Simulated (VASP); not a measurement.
# ScInTeSe (R3m) in VASP: single point with PBE

Aim: the single point of ScInTeSe with PBE.

All numbers are computed with VASP 6.6.1; they aren't measurements. Logs are shortened: lines on timing, memory, paths and dates and some standing lists are left out, and cuts for length are marked.

### 1 The cell of the first run

Symmetry: R3m, No. 160, trigonal system. The conventional cell has a = 4.119 Å, b = 4.119 Å, c = 23.434 Å, α = 90.00°, β = 90.00°, γ = 120.00°. Within 3.6 Å of Sc (site symmetry 3m) lie 3 Se at 2.77 Å and 3 Te at 2.95 Å. Within 4.5 Å of In (site symmetry 3m) lie 3 Se at 3.31 Å and 3 Te at 3.34 Å and 6 In at 4.12 Å and 3 Sc at 4.41 Å. Within 4.2 Å of Te (site symmetry 3m) lie 3 Sc at 2.95 Å and 3 In at 3.34 Å and 3 Se at 3.96 Å and 6 Te at 4.12 Å. Se (site symmetry 3m) has 3 Sc at 2.77 Å and 3 In at 3.31 Å within 3.6 Å.

### 2 Single point, PBE

Input file INCAR:

```
SYSTEM = ScInTeSe
PREC = Accurate
ENCUT = 520
EDIFF = 1E-6
ISMEAR = 0
SIGMA = 0.15
LREAL = .False.
LASPH = .True.
NELM = 100
ALGO = Normal
ISIF = 2
LWAVE = .False.
LCHARG = .False.
GGA = PE
NBANDS = 26
```

Input file KPOINTS:

```
regular mesh
0
Gamma
  4 4 4
  0 0 0
```

Input file POSCAR:

```
ScInTeSe
1.0
    2.0596057997      1.1891139647      7.8113172900
   -2.0596057997      1.1891139647      7.8113172900
    0.0000000000     -2.3782279240      7.8113172909
Sc In Te Se
1 1 1 1
Direct
   -0.0026357994     -0.0026357994     -0.0026357994
    0.5054416238      0.5054416238      0.5054416238
    0.7387811300      0.7387811300      0.7387811300
    0.2704130456      0.2704130456      0.2704130456
```

Potentials or basis: VASP PAW PBE potentials, release 64 (Sc_sv, In_d, Te, Se).

Started as:

```sh
cat potpaw_PBE.64/Sc_sv/POTCAR potpaw_PBE.64/In_d/POTCAR potpaw_PBE.64/Te/POTCAR potpaw_PBE.64/Se/POTCAR > POTCAR
mpirun -np 1 vasp_std > vasp.out
```

OUTCAR:

```text
SYSTEM = ScInTeSe
   PREC = Accurate
   ENCUT = 520
   EDIFF = 1E-6
   ISMEAR = 0
   LREAL = .False.
   LASPH = .True.
   NELM = 100
   ISIF = 2
   GGA = PE

 ion  position               nearest neighbor table
   1  0.997  0.997  0.997-   4 2.77   4 2.77   4 2.77   3 2.95   3 2.95   3 2.95
   2  0.505  0.505  0.505-   4 3.31   4 3.31   4 3.31   3 3.34   3 3.34   3 3.34
   3  0.739  0.739  0.739-   1 2.95   1 2.95   1 2.95   2 3.34   2 3.34   2 3.34
   4  0.270  0.270  0.270-   1 2.77   1 2.77   1 2.77   2 3.31   2 3.31   2 3.31

  LATTYP: Found a trigonal (rhomboedric) cell.
 ALAT       =     8.1653319514
 COS(alpha) =     0.8727521311

  Lattice vectors:

 A1 = (   2.0596057997,   1.1891139647,   7.8113172900)
 A2 = (  -2.0596057997,   1.1891139647,   7.8113172900)
 A3 = (   0.0000000000,  -2.3782279240,   7.8113172909)

Analysis of symmetry for initial positions (statically):
=====================================================================
 Subroutine PRICEL returns:
 Original cell was already a primitive cell.

 Routine SETGRP: Setting up the symmetry group for a
 trigonal (rhombohedral) supercell.

 Subroutine GETGRP returns: Found  6 space group operations
 (whereof  6 operations were pure point group operations)
 out of a pool of 12 trial point group operations.

The static configuration has the point symmetry C_3v.

Analysis of symmetry for dynamics (positions and initial velocities):
=====================================================================
 Subroutine PRICEL returns:
 Original cell was already a primitive cell.

 Routine SETGRP: Setting up the symmetry group for a
 trigonal (rhombohedral) supercell.

 Subroutine GETGRP returns: Found  6 space group operations
 (whereof  6 operations were pure point group operations)
 out of a pool of 12 trial point group operations.

The dynamic configuration has the point symmetry C_3v.

 Subroutine INISYM returns: Found  6 space group operations
 (whereof  6 operations are pure point group operations),
 and found     1 'primitive' translations

----------------------------------------------------------------------------------------

                                     Primitive cell

  volume of cell :     114.7845

  direct lattice vectors                    reciprocal lattice vectors
     2.059605800  1.189113965  7.811317290     0.242764902  0.140160381  0.042673127
    -2.059605800  1.189113965  7.811317290    -0.242764902  0.140160381  0.042673127
     0.000000000 -2.378227924  7.811317291     0.000000000 -0.280320763  0.042673127

  length of vectors
     8.165331951  8.165331951  8.165331951     0.283550218  0.283550218  0.283550218

  position of ions in fractional coordinates (direct lattice)
     0.997364201  0.997364201  0.997364201
     0.505441624  0.505441624  0.505441624
     0.738781130  0.738781130  0.738781130
     0.270413046  0.270413046  0.270413046

  ion indices of the primitive-cell ions
   primitive index   ion index
                 1           1
                 2           2
                 3           3
                 4           4

----------------------------------------------------------------------------------------

 KPOINTS: regular mesh

Automatic generation of k-mesh.
 Grid dimensions read from file:
 generate k-points for:    4    4    4

 Generating k-lattice:

  Cartesian coordinates                     Fractional coordinates (reciprocal lattice)
     0.060691225  0.035040095  0.010668282     0.250000000 -0.000000000  0.000000000
    -0.060691225  0.035040095  0.010668282    -0.000000000  0.250000000  0.000000000
     0.000000000 -0.070080191  0.010668282     0.000000000  0.000000000  0.250000000

  Length of vectors
     0.070887554  0.070887554  0.070887554

  Shift w.r.t. Gamma in fractional coordinates (k-lattice)
     0.000000000  0.000000000  0.000000000

 Subroutine IBZKPT returns following result:
 ===========================================

 Found     13 irreducible k-points:

 Following reciprocal coordinates:
            Coordinates               Weight
  0.000000  0.000000  0.000000      1.000000
  0.250000  0.000000  0.000000      6.000000
  0.500000  0.000000  0.000000      3.000000
  0.250000  0.250000  0.000000      6.000000
  0.500000  0.250000  0.000000     12.000000
 -0.250000  0.250000  0.000000      6.000000
  0.500000  0.500000  0.000000      3.000000
  0.250000  0.250000  0.250000      2.000000
  0.500000  0.250000  0.250000      6.000000
 -0.250000  0.250000  0.250000      6.000000
  0.500000  0.500000  0.250000      6.000000
 -0.250000  0.500000  0.250000      6.000000
  0.500000  0.500000  0.500000      1.000000
   k-points           NKPTS =     13   k-points in BZ     NKDIM =     13   number of bands    NBANDS=     26
   number of dos      NEDOS =    301   number of ions     NIONS =      4
   total plane-waves  NPLWV = 262144
   dimension x,y,z NGX =    64 NGY =   64 NGZ =   64
   dimension x,y,z NGXF=   128 NGYF=  128 NGZF=  128
   ions per type =               1   1   1   1
   NGX,Y,Z   is equivalent  to a cutoff of  13.03, 13.03, 13.03 a.u.
   NGXF,Y,Z  is equivalent  to a cutoff of  26.06, 26.06, 26.06 a.u.
 SYSTEM =  ScInTeSe
   PREC   = accura    normal or accurate (medium, high low for compatibility)
   ISTART =      0    job   : 0-new  1-cont  2-samecut
   ICHARG =      2    charge: 1-file 2-atom 10-const
   ISPIN  =      1    spin polarized calculation?
   LNONCOLLINEAR =      F non collinear calculations
   LSORBIT =      F    spin-orbit coupling
   LASPH  =      T    aspherical Exc in radial PAW
   ENCUT  =  520.0 eV  38.22 Ry    6.18 a.u.  15.18 15.18 15.18*2*pi/ulx,y,z
   NELM   =    100;   NELMIN=  2; NELMDL= -5     # of ELM steps
   EDIFF  = 0.1E-05   stopping-criterion for ELM
   LREAL  =      F    real-space projection
   EDIFFG = 0.1E-04   stopping-criterion for IOM
   NSW    =      0    number of steps for IOM
   IBRION =     -1    ionic relax: 0-MD 1-quasi-New 2-CG
   NFREE  =      0    steps in history (QN), initial steepest desc. (CG)
   ISIF   =      2    stress and relaxation
   ISYM   =      2    0-nonsym 1-usesym 2-fastsym
   POTIM  = 0.5000    time-step for ionic-motion
   TEBEG  =    0.0;   TEEND  =   0.0 temperature during run
   PSTRESS=    0.0 pullay stress
   NELECT =      36.0000    total number of electrons
   NUPDOWN=      -1.0000    fix difference up-down
   EMIN   =  10.00;   EMAX   =-10.00  energy-range for DOS
   EFERMI =   0.00;   METHOD = LEGACY
   ISMEAR =     0;   SIGMA  =   0.15  broadening in eV -4-tet -1-fermi 0-gaus
   EFERMI_NEDOS =   21; number of points for ismear=-14 and -15
   IALGO  =     38    algorithm
   IMIX   =      4    mixing-type and parameters
     AMIX     =   0.40;   BMIX     =  1.00
     AMIX_MAG =   1.60;   BMIX_MAG =  1.00
  volume/ion in A,a.u.               =      28.70       193.65
  Fermi-wavevector in a.u.,A,eV,Ry     =   1.112281  2.101907 16.832715  1.237170
  Thomas-Fermi vector in A             =   2.248854
   LORBIT       =      0    0 simple, 1 ext, 2 COOP (PROOUT), +10 PAW based schemes
   GGA     = PE    functional components
   LHFCALC =     F    Hartree Fock is set to
   AEXX    =    0.0000 exact exchange contribution
   IVDW    =     0    specifies the selected vdW correction
   LEPSILON=     F    determine dielectric tensor
   LRPA    =     F    only Hartree local field effects (RPA)
 non-spin polarized calculation
 Gauss-broadening in eV      SIGMA  =   0.15
  energy-cutoff  :      520.00
  volume of cell :      114.78
 maximum number of plane-waves:      3132
 NGX is ok and might be reduce to    64
   NGX = 31   NGY = 31   NGZ = 31

 number of electron      35.9999997 magnetization

 Free energy of the ion-electron system (eV)
  ---------------------------------------------------
  ext. energy  EPLUGINS =         0.00000000
  ---------------------------------------------------
  free energy    TOTEN  =       -19.45046182 eV

  energy without entropy =      -19.44429161  energy(sigma->0) =      -19.44737671

 E-fermi :   5.4127     XC(G=0):  -9.2940

 val. band max:        4.5707888908   @ k =   0.2500   0.2500   0.2500
 cond. band min:       5.5553609671   @ k =   0.5000   0.5000   0.0000
 fundamental gap:      0.9845720763
 Fermi energy:         5.4127418340

 k-point     1 :       0.0000    0.0000    0.0000
  band No.  band energies     occupation
      1     -45.4423      2.00000
      2     -24.0626      2.00000
      3     -24.0312      2.00000
      4     -24.0312      2.00000
      5      -9.5489      2.00000
      6      -9.5489      2.00000
[... 18 lines left out ...]
     25       9.3477      0.00000
     26       9.3477      0.00000

 k-point     2 :       0.2500    0.0000    0.0000
  band No.  band energies     occupation
      1     -45.4413      2.00000
      2     -24.0588      2.00000
      3     -24.0486      2.00000
      4     -24.0351      2.00000
      5      -9.5607      2.00000
      6      -9.5259      2.00000
[... 18 lines left out ...]
     25       8.7943      0.00000
     26       9.7526      0.00000

 k-point     3 :       0.5000    0.0000    0.0000
  band No.  band energies     occupation
      1     -45.4403      2.00000
      2     -24.0664      2.00000
      3     -24.0547      2.00000
      4     -24.0389      2.00000
      5      -9.5793      2.00000
      6      -9.5427      2.00000
[... 18 lines left out ...]
     25       8.9060      0.00000
     26       9.0551      0.00000

 k-point     4 :       0.2500    0.2500    0.0000
  band No.  band energies     occupation
      1     -45.4413      2.00000
      2     -24.0588      2.00000
      3     -24.0486      2.00000
      4     -24.0350      2.00000
      5      -9.5608      2.00000
      6      -9.5257      2.00000
[... 18 lines left out ...]
     25       9.6228      0.00000
     26       9.8228      0.00000

 k-point     5 :       0.5000    0.2500    0.0000
  band No.  band energies     occupation
      1     -45.4403      2.00000
      2     -24.0595      2.00000
      3     -24.0550      2.00000
      4     -24.0456      2.00000
      5      -9.5598      2.00000
      6      -9.5305      2.00000
[... 18 lines left out ...]
     25       8.4012      0.00000
     26       9.5097      0.00000

 k-point     6 :      -0.2500    0.2500    0.0000
  band No.  band energies     occupation
      1     -45.4403      2.00000
      2     -24.0595      2.00000
      3     -24.0550      2.00000
      4     -24.0456      2.00000
      5      -9.5596      2.00000
      6      -9.5304      2.00000
[... 18 lines left out ...]
     25       8.1722      0.00000
     26       8.5654      0.00000

 k-point     7 :       0.5000    0.5000    0.0000
  band No.  band energies     occupation
      1     -45.4403      2.00000
      2     -24.0664      2.00000
      3     -24.0546      2.00000
      4     -24.0389      2.00000
      5      -9.5796      2.00000
      6      -9.5429      2.00000
[... 18 lines left out ...]
     25       8.3271      0.00000
     26       8.4905      0.00000

 k-point     8 :       0.2500    0.2500    0.2500
  band No.  band energies     occupation
      1     -45.4423      2.00000
      2     -24.0626      2.00000
      3     -24.0312      2.00000
      4     -24.0312      2.00000
      5      -9.5489      2.00000
      6      -9.5489      2.00000
[... 18 lines left out ...]
     25       9.3605      0.00000
     26       9.6659      0.00000

 k-point     9 :       0.5000    0.2500    0.2500
  band No.  band energies     occupation
      1     -45.4413      2.00000
      2     -24.0588      2.00000
      3     -24.0486      2.00000
      4     -24.0350      2.00000
      5      -9.5611      2.00000
      6      -9.5265      2.00000
[... 18 lines left out ...]
     25       8.3728      0.00000
     26       9.2158      0.00000

 k-point    10 :      -0.2500    0.2500    0.2500
  band No.  band energies     occupation
      1     -45.4403      2.00000
      2     -24.0664      2.00000
      3     -24.0547      2.00000
      4     -24.0389      2.00000
      5      -9.5794      2.00000
      6      -9.5428      2.00000
[... 18 lines left out ...]
     25       8.4563      0.00000
     26       9.1523      0.00000

 k-point    11 :       0.5000    0.5000    0.2500
  band No.  band energies     occupation
      1     -45.4413      2.00000
      2     -24.0589      2.00000
      3     -24.0486      2.00000
      4     -24.0351      2.00000
      5      -9.5612      2.00000
      6      -9.5263      2.00000
[... 18 lines left out ...]
     25       9.2050      0.00000
     26       9.2315      0.00000

 k-point    12 :      -0.2500    0.5000    0.2500
  band No.  band energies     occupation
      1     -45.4403      2.00000
      2     -24.0595      2.00000
      3     -24.0550      2.00000
      4     -24.0456      2.00000
      5      -9.5601      2.00000
      6      -9.5306      2.00000
[... 18 lines left out ...]
     25       8.8799      0.00000
     26      10.1280      0.00000

 k-point    13 :       0.5000    0.5000    0.5000
  band No.  band energies     occupation
      1     -45.4423      2.00000
      2     -24.0626      2.00000
      3     -24.0312      2.00000
      4     -24.0312      2.00000
      5      -9.5489      2.00000
      6      -9.5489      2.00000
[... 18 lines left out ...]
     25       8.9412      0.00000
     26      10.0430      0.00000

------------------------ aborting loop because EDIFF is reached ----------------------------------------

  FORCE on cell =-STRESS in cart. coord.  units (eV):
  Direction    XX          YY          ZZ          XY          YZ          ZX
  --------------------------------------------------------------------------------------
  -------------------------------------------------------------------------------------
  Total       -0.1201631     -0.1201631     -0.1065038      0.0000000      0.0000000      0.0000000
  in kB       -1.6772537     -1.6772537     -1.4865947      0.0000000      0.0000000      0.0000000
  external PRESSURE =      -1.6137007 kB  Pullay stress =       0.0000000 kB

 VOLUME and BASIS-vectors are now :
 -----------------------------------------------------------------------------
  energy-cutoff  :      520.00
  volume of cell :      114.78
      direct lattice vectors                 reciprocal lattice vectors
     2.059605800  1.189113965  7.811317290     0.242764902  0.140160381  0.042673127
    -2.059605800  1.189113965  7.811317290    -0.242764902  0.140160381  0.042673127
     0.000000000 -2.378227924  7.811317291     0.000000000 -0.280320763  0.042673127

 POSITION                                       TOTAL-FORCE (eV/Angst)
 -----------------------------------------------------------------------------------
      0.00000      0.00000     23.37218         0.000000     -0.000000     -0.013960
      0.00000      0.00000     11.84449         0.000000      0.000000      0.014990
      0.00000      0.00000     17.31256         0.000000      0.000000      0.008320
      0.00000      0.00000      6.33685         0.000000     -0.000000     -0.009350
 -----------------------------------------------------------------------------------
    total drift:                               -0.000000     -0.000000      0.000686

  FREE ENERGIE OF THE ION-ELECTRON SYSTEM (eV)
  ---------------------------------------------------
  free  energy   TOTEN  =       -19.4504618178 eV

  energy  without entropy=      -19.4442916109  energy(sigma->0) =      -19.44737671
```

Wall time 2.2 min (1 thread of Intel Xeon 8481C, shared host); peak memory 0.58 GiB.

What came out:

```yaml
Free_energy: -19.4505 eV
Pressure: -0.2 GPa
Largest_force: 0.015 eV/Å
Band_gap_on_the_k_mesh: zero (bands 18 and 19 overlap by 0.08 eV)
```

Forces in eV/Å, atoms in the order of the input:
```
Sc   0.000  0.000 -0.014
In   0.000  0.000  0.015
Te   0.000  0.000  0.008
Se   0.000  0.000 -0.009
```

Caveat: the k points lie up to 0.45 Å⁻¹ apart; spin-orbit coupling is left out, which moves the levels of the heavy elements.

The gap in the log of VASP goes by the Fermi energy; the results here count the filled bands.